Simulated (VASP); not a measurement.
Write the native input for VASP 6.6.1 that does the following.

* Task: electric field gradients
* Functional: PBE
* Potentials or basis: VASP PAW PBE potentials, release 64 (Co)
* Cutoff: 520 eV
* k mesh: 12 × 12 × 12
* Occupations: fermi-dirac, width 0.05 eV
* Spin: collinear spin, ferromagnetic start
* Starting moments: [2.0, 2.0] μB
* Dipole correction: no
* Further INCAR settings: ALGO = Normal; EDIFF = 1e-08; NBANDS = 20

The structure of Co lies in POSCAR:

```
Co
1.0
    0.0000000000      2.5222492568      2.5222492568
    2.5222492568      0.0000000000      2.5222492568
    2.5222492568      2.5222492568      0.0000000000
Co
2
Direct
    0.0000000000      0.0000000000      0.0000000000
    0.2500000000      0.2500000000      0.2500000000
```

This isn't the form of Co at room conditions, which is hcp.

One way to write it, as run:

INCAR

```
SYSTEM = Co
PREC = Accurate
ENCUT = 520
EDIFF = 1E-8
ISMEAR = -1
SIGMA = 0.05
LREAL = .FALSE.
LASPH = .TRUE.
NELM = 150
ALGO = Normal
ISIF = 2
LWAVE = .FALSE.
LCHARG = .FALSE.
ISPIN = 2
MAGMOM = 2 2
LORBIT = 11
LMAXMIX = 4
GGA = PE
LEFG = .TRUE.
NBANDS = 20
```

KPOINTS

```
Automatic mesh
0
G
  12 12 12
  0 0 0
```

Potentials or basis: VASP PAW PBE potentials, release 64 (Co).

Launch:

```bash
$ cat potpaw_PBE.64/Co/POTCAR > POTCAR
$ mpirun -np 1 vasp_std > vasp.out
```

Results of the run:

- Pressure: 1.5 GPa
- Net moment: 3.43 μB per cell
- Site moments: Co +1.71 μB
- Largest electric field gradient by atom: under 0.05 V/Å² on every atom
- Valence electrons inside the program's atomic spheres: Co 8.22

It took 52 s on 1 thread of Intel(R) Xeon(R) 6975P-C (Granite Rapids), with other jobs on the host, peak memory 0.21 GiB.
